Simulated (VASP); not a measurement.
# MgZnO2 (P3m1) in VASP: single point with PBEsol

Aim: the single point of MgZnO2 with PBEsol.

All numbers are computed with VASP 6.6.1; they aren't measurements. Logs are shortened: lines on timing, memory, paths and dates and some standing lists are left out, and cuts for length are marked.

### 1 The cell of the first run

The structure is trigonal, space group P3m1 (No. 156). The conventional cell has a = 3.302 Å, b = 3.302 Å, c = 5.052 Å, α = 90.00°, β = 90.00°, γ = 120.00°. Zn (site symmetry 3m) has 4 O at 1.98 to 1.99 Å within 2.6 Å. O (site symmetry 3m) has 3 Zn at 1.99 Å and 1 Mg at 2.00 Å within 2.6 Å. Within 2.6 Å of O (site symmetry 3m) lie 3 Mg at 1.97 Å and 1 Zn at 1.98 Å. Mg (site symmetry 3m) has 4 O at 1.97 to 2.00 Å within 2.6 Å.

### 2 Single point, PBEsol

File INCAR:

```
SYSTEM = MgZnO2
PREC = Accurate
ENCUT = 520
EDIFF = 1E-6
ISMEAR = -1
SIGMA = 0.05
LREAL = .False.
LASPH = .True.
NELM = 120
ALGO = Normal
ISIF = 2
LWAVE = .False.
LCHARG = .True.
GGA = PS
LELF = .True.
LVHAR = .True.
NBANDS = 21
GGA_COMPAT = .False.
```

File KPOINTS:

```
regular mesh
0
Gamma
  6 6 4
  0 0 0
```

File POSCAR:

```
MgZnO2
1.0
    3.3019389678      0.0000002887      0.0000000000
   -1.6509697339      2.8595628835      0.0000000000
    0.0000000000      0.0000000000      5.0519632515
Zn O Mg
1 2 1
Direct
    0.6666670000      0.3333330000      0.4821740000
    0.3333330000      0.6666670000      0.3710980000
    0.6666670000      0.3333330000      0.8743530000
    0.3333330000      0.6666670000      0.9755470000
```

Potentials or basis: VASP PAW PBE potentials, release 64 (Zn, O, Mg).

Run with:

```bash
cat potpaw_PBE.64/Zn/POTCAR potpaw_PBE.64/O/POTCAR potpaw_PBE.64/Mg/POTCAR > POTCAR
mpirun -np 1 vasp_std > vasp.out
```

OUTCAR:

```text
SYSTEM = MgZnO2
   PREC = Accurate
   ENCUT = 520
   EDIFF = 1E-6
   ISMEAR = -1
   LREAL = .False.
   LASPH = .True.
   NELM = 120
   ISIF = 2
   GGA = PS

 ion  position               nearest neighbor table
   1  0.667  0.333  0.482-   3 1.98   2 1.99   2 1.99   2 1.99   4 3.14   4 3.14   4 3.14   4 3.19
                             4 3.19   4 3.19
   2  0.333  0.667  0.371-   1 1.99   1 1.99   1 1.99   4 2.00
   3  0.667  0.333  0.874-   4 1.97   4 1.97   4 1.97   1 1.98
   4  0.333  0.667  0.976-   3 1.97   3 1.97   3 1.97   2 2.00   1 3.14   1 3.14   1 3.14   1 3.19
                             1 3.19   1 3.19

  LATTYP: Found a hexagonal cell.
 ALAT       =     3.3019389678
 C/A-ratio  =     1.5299989796

  Lattice vectors:

 A1 = (   3.3019389678,   0.0000002887,   0.0000000000)
 A2 = (  -1.6509697339,   2.8595628835,   0.0000000000)
 A3 = (   0.0000000000,   0.0000000000,   5.0519632515)

Analysis of symmetry for initial positions (statically):
=====================================================================
 Subroutine PRICEL returns:
 Original cell was already a primitive cell.

 Routine SETGRP: Setting up the symmetry group for a
 hexagonal supercell.

 Subroutine GETGRP returns: Found  6 space group operations
 (whereof  6 operations were pure point group operations)
 out of a pool of 24 trial point group operations.

The static configuration has the point symmetry C_3v.

Analysis of symmetry for dynamics (positions and initial velocities):
=====================================================================
 Subroutine PRICEL returns:
 Original cell was already a primitive cell.

 Routine SETGRP: Setting up the symmetry group for a
 hexagonal supercell.

 Subroutine GETGRP returns: Found  6 space group operations
 (whereof  6 operations were pure point group operations)
 out of a pool of 24 trial point group operations.

The dynamic configuration has the point symmetry C_3v.

 Subroutine INISYM returns: Found  6 space group operations
 (whereof  6 operations are pure point group operations),
 and found     1 'primitive' translations

----------------------------------------------------------------------------------------

                                     Primitive cell

  volume of cell :      47.7012

  direct lattice vectors                    reciprocal lattice vectors
     3.301938968  0.000000289  0.000000000     0.302852342  0.174851916  0.000000000
    -1.650969734  2.859562884  0.000000000    -0.000000031  0.349703780  0.000000000
     0.000000000  0.000000000  5.051963252     0.000000000  0.000000000  0.197942849

  length of vectors
     3.301938968  3.301938968  5.051963252     0.349703780  0.349703780  0.197942849

  position of ions in fractional coordinates (direct lattice)
     0.666667000  0.333333000  0.482174000
     0.333333000  0.666667000  0.371098000
     0.666667000  0.333333000  0.874353000
     0.333333000  0.666667000  0.975547000

  ion indices of the primitive-cell ions
   primitive index   ion index
                 1           1
                 2           2
                 3           3
                 4           4

----------------------------------------------------------------------------------------

 KPOINTS: regular mesh

Automatic generation of k-mesh.
 Grid dimensions read from file:
 generate k-points for:    6    6    4

 Generating k-lattice:

  Cartesian coordinates                     Fractional coordinates (reciprocal lattice)
     0.050475390  0.029141986  0.000000000     0.166666667  0.000000000  0.000000000
    -0.000000005  0.058283963  0.000000000     0.000000000  0.166666667  0.000000000
     0.000000000  0.000000000  0.049485712     0.000000000  0.000000000  0.250000000

  Length of vectors
     0.058283963  0.058283963  0.049485712

  Shift w.r.t. Gamma in fractional coordinates (k-lattice)
     0.000000000  0.000000000  0.000000000

 Subroutine IBZKPT returns following result:
 ===========================================

 Found     24 irreducible k-points:

 Following reciprocal coordinates:
            Coordinates               Weight
  0.000000  0.000000  0.000000      1.000000
  0.166667  0.000000  0.000000      6.000000
  0.333333  0.000000  0.000000      6.000000
  0.500000  0.000000  0.000000      3.000000
  0.166667  0.166667  0.000000      6.000000
  0.333333  0.166667  0.000000     12.000000
[... 16 lines left out ...]
  0.333333  0.166667  0.500000     12.000000
  0.333333  0.333333  0.500000      2.000000
   k-points           NKPTS =     24   k-points in BZ     NKDIM =     24   number of bands    NBANDS=     21
   number of dos      NEDOS =    301   number of ions     NIONS =      4
   total plane-waves  NPLWV =  31360
   dimension x,y,z NGX =    28 NGY =   28 NGZ =   40
   dimension x,y,z NGXF=    56 NGYF=   56 NGZF=   80
   ions per type =               1   2   1
   NGX,Y,Z   is equivalent  to a cutoff of  14.10, 14.10, 13.16 a.u.
   NGXF,Y,Z  is equivalent  to a cutoff of  28.19, 28.19, 26.33 a.u.
 SYSTEM =  MgZnO2
   PREC   = accura    normal or accurate (medium, high low for compatibility)
   ISTART =      0    job   : 0-new  1-cont  2-samecut
   ICHARG =      2    charge: 1-file 2-atom 10-const
   ISPIN  =      1    spin polarized calculation?
   LNONCOLLINEAR =      F non collinear calculations
   LSORBIT =      F    spin-orbit coupling
   LASPH  =      T    aspherical Exc in radial PAW
   ENCUT  =  520.0 eV  38.22 Ry    6.18 a.u.   6.14  6.14  9.39*2*pi/ulx,y,z
   NELM   =    120;   NELMIN=  2; NELMDL= -5     # of ELM steps
   EDIFF  = 0.1E-05   stopping-criterion for ELM
   LREAL  =      F    real-space projection
   EDIFFG = 0.1E-04   stopping-criterion for IOM
   NSW    =      0    number of steps for IOM
   IBRION =     -1    ionic relax: 0-MD 1-quasi-New 2-CG
   NFREE  =      0    steps in history (QN), initial steepest desc. (CG)
   ISIF   =      2    stress and relaxation
   ISYM   =      2    0-nonsym 1-usesym 2-fastsym
   POTIM  = 0.5000    time-step for ionic-motion
   TEBEG  =    0.0;   TEEND  =   0.0 temperature during run
   PSTRESS=    0.0 pullay stress
   NELECT =      26.0000    total number of electrons
   NUPDOWN=      -1.0000    fix difference up-down
   EMIN   =  10.00;   EMAX   =-10.00  energy-range for DOS
   EFERMI =   0.00;   METHOD = LEGACY
   ISMEAR =    -1;   SIGMA  =   0.05  broadening in eV -4-tet -1-fermi 0-gaus
   EFERMI_NEDOS =   21; number of points for ismear=-14 and -15
   IALGO  =     38    algorithm
   IMIX   =      4    mixing-type and parameters
     AMIX     =   0.40;   BMIX     =  1.00
     AMIX_MAG =   1.60;   BMIX_MAG =  1.00
  volume/ion in A,a.u.               =      11.93        80.48
  Fermi-wavevector in a.u.,A,eV,Ry     =   1.337282  2.527096 24.331612  1.788323
  Thomas-Fermi vector in A             =   2.465843
   LORBIT       =      0    0 simple, 1 ext, 2 COOP (PROOUT), +10 PAW based schemes
   GGA     = PS    functional components
   LHFCALC =     F    Hartree Fock is set to
   AEXX    =    0.0000 exact exchange contribution
   IVDW    =     0    specifies the selected vdW correction
   LEPSILON=     F    determine dielectric tensor
   LRPA    =     F    only Hartree local field effects (RPA)
 non-spin polarized calculation
  energy-cutoff  :      520.00
  volume of cell :       47.70
 maximum number of plane-waves:      1304
 NGX is ok and might be reduce to    28
   NGX = 13   NGY = 13   NGZ = 19

 number of electron      26.0000000 magnetization

 Free energy of the ion-electron system (eV)
  ---------------------------------------------------
  ext. energy  EPLUGINS =         0.00000000
  ---------------------------------------------------
  free energy    TOTEN  =       -21.99734379 eV

  energy without entropy =      -21.99734378  energy(sigma->0) =      -21.99734378

 E-fermi :   2.0402     XC(G=0): -10.5476

 val. band max:        1.1559667518   @ k =   0.0000   0.0000   0.0000
 cond. band min:       2.8413313846   @ k =   0.0000   0.0000   0.0000
 fundamental gap:      1.6853646328
 Fermi energy:         2.0401733835

 k-point     1 :       0.0000    0.0000    0.0000
  band No.  band energies     occupation
      1     -16.1267      2.00000
      2     -15.2337      2.00000
      3      -4.0496      2.00000
      4      -4.0496      2.00000
      5      -3.5994      2.00000
      6      -3.1476      2.00000
[... 13 lines left out ...]
     20      15.9632      0.00000
     21      16.7657      0.00000

 k-point     2 :       0.1667    0.0000    0.0000
  band No.  band energies     occupation
      1     -15.9893      2.00000
      2     -15.1834      2.00000
      3      -4.1190      2.00000
      4      -3.9359      2.00000
      5      -3.5204      2.00000
      6      -3.1546      2.00000
[... 13 lines left out ...]
     20      15.8598      0.00000
     21      16.1988      0.00000

 k-point     3 :       0.3333    0.0000    0.0000
  band No.  band energies     occupation
      1     -15.6828      2.00000
      2     -15.1004      2.00000
      3      -4.1682      2.00000
      4      -3.6951      2.00000
      5      -3.4510      2.00000
      6      -3.1273      2.00000
[... 13 lines left out ...]
     20      14.6485      0.00000
     21      15.8306      0.00000

 k-point     4 :       0.5000    0.0000    0.0000
  band No.  band energies     occupation
      1     -15.5009      2.00000
      2     -15.0800      2.00000
      3      -4.1211      2.00000
      4      -3.5785      2.00000
      5      -3.4181      2.00000
      6      -3.0869      2.00000
[... 13 lines left out ...]
     20      14.4292      0.00000
     21      15.9716      0.00000

 k-point     5 :       0.1667    0.1667    0.0000
  band No.  band energies     occupation
      1     -15.7656      2.00000
      2     -15.1173      2.00000
      3      -4.1051      2.00000
      4      -3.8290      2.00000
      5      -3.4419      2.00000
      6      -3.1317      2.00000
[... 13 lines left out ...]
     20      14.8908      0.00000
     21      15.8014      0.00000

 k-point     6 :       0.3333    0.1667    0.0000
  band No.  band energies     occupation
      1     -15.5069      2.00000
      2     -15.0766      2.00000
      3      -3.9621      2.00000
      4      -3.6536      2.00000
      5      -3.4071      2.00000
      6      -3.0833      2.00000
[... 13 lines left out ...]
     20      14.2152      0.00000
     21      15.5883      0.00000

 k-point     7 :       0.3333    0.3333    0.0000
  band No.  band energies     occupation
      1     -15.4100      2.00000
      2     -15.0738      2.00000
      3      -3.7308      2.00000
      4      -3.4869      2.00000
      5      -3.4616      2.00000
      6      -3.0067      2.00000
[... 13 lines left out ...]
     20      13.8553      0.00000
     21      16.0125      0.00000
[... 291 lines left out ...]
      1     -15.5679      2.00000
      2     -15.2044      2.00000
      3      -4.2634      2.00000
      4      -3.8096      2.00000
      5      -3.7112      2.00000
      6      -3.4306      2.00000
[... 13 lines left out ...]
     20      14.5464      0.00000
     21      15.8541      0.00000

 k-point    21 :       0.5000    0.0000    0.5000
  band No.  band energies     occupation
      1     -15.4543      2.00000
      2     -15.1032      2.00000
      3      -4.2725      2.00000
      4      -3.6614      2.00000
      5      -3.6067      2.00000
      6      -3.4096      2.00000
[... 13 lines left out ...]
     20      14.7282      0.00000
     21      15.7662      0.00000

 k-point    22 :       0.1667    0.1667    0.5000
  band No.  band energies     occupation
      1     -15.6241      2.00000
      2     -15.2543      2.00000
      3      -4.1736      2.00000
      4      -3.9515      2.00000
      5      -3.7427      2.00000
      6      -3.3674      2.00000
[... 13 lines left out ...]
     20      14.8043      0.00000
     21      15.6236      0.00000

 k-point    23 :       0.3333    0.1667    0.5000
  band No.  band energies     occupation
      1     -15.4564      2.00000
      2     -15.1046      2.00000
      3      -4.0869      2.00000
      4      -3.7450      2.00000
      5      -3.6254      2.00000
      6      -3.4321      2.00000
[... 13 lines left out ...]
     20      15.5982      0.00000
     21      15.9028      0.00000

 k-point    24 :       0.3333    0.3333    0.5000
  band No.  band energies     occupation
      1     -15.4013      2.00000
      2     -15.0549      2.00000
      3      -3.8351      2.00000
      4      -3.7100      2.00000
      5      -3.5502      2.00000
      6      -3.2782      2.00000
[... 13 lines left out ...]
     20      16.1226      0.00000
     21      17.4443      0.00000

------------------------ aborting loop because EDIFF is reached ----------------------------------------

  FORCE on cell =-STRESS in cart. coord.  units (eV):
  Direction    XX          YY          ZZ          XY          YZ          ZX
  --------------------------------------------------------------------------------------
  -------------------------------------------------------------------------------------
  Total       -0.5163738     -0.5163738      0.1146071     -0.0000000      0.0000000     -0.0000000
  in kB      -17.3438658    -17.3438658      3.8494024     -0.0000000      0.0000000     -0.0000000
  external PRESSURE =     -10.2794430 kB  Pullay stress =       0.0000000 kB

 VOLUME and BASIS-vectors are now :
 -----------------------------------------------------------------------------
  energy-cutoff  :      520.00
  volume of cell :       47.70
      direct lattice vectors                 reciprocal lattice vectors
     3.301938968  0.000000289  0.000000000     0.302852342  0.174851916  0.000000000
    -1.650969734  2.859562884  0.000000000    -0.000000031  0.349703780  0.000000000
     0.000000000  0.000000000  5.051963252     0.000000000  0.000000000  0.197942849

 POSITION                                       TOTAL-FORCE (eV/Angst)
 -----------------------------------------------------------------------------------
      1.65097      0.95319      2.43593         0.000000     -0.000000     -0.018457
     -0.00000      1.90638      1.87477        -0.000000      0.000000     -0.057528
      1.65097      0.95319      4.41720         0.000000      0.000000      0.067298
     -0.00000      1.90638      4.92843         0.000000     -0.000000      0.008687
 -----------------------------------------------------------------------------------
    total drift:                               -0.000685      0.000396      0.000523

  FREE ENERGIE OF THE ION-ELECTRON SYSTEM (eV)
  ---------------------------------------------------
  free  energy   TOTEN  =       -21.9973437852 eV

  energy  without entropy=      -21.9973437825  energy(sigma->0) =      -21.99734378
```

Wall time 65 s (1 thread of Intel Xeon 8481C, shared host); peak memory 0.19 GiB.

Results:

```
Free energy            : -21.9973 eV
Pressure               : -1.0 GPa
Largest force          : 0.067 eV/Å
Band gap on the k mesh : 1.69 eV
```

Forces in eV/Å, atoms in the order of the input:
```
Zn   0.000  0.000 -0.018
O    0.000  0.000 -0.058
O    0.000  0.000  0.067
Mg   0.000  0.000  0.009
```

Caveat: the PAW data sets were made with another functional, which shifts forces and pressure a little.
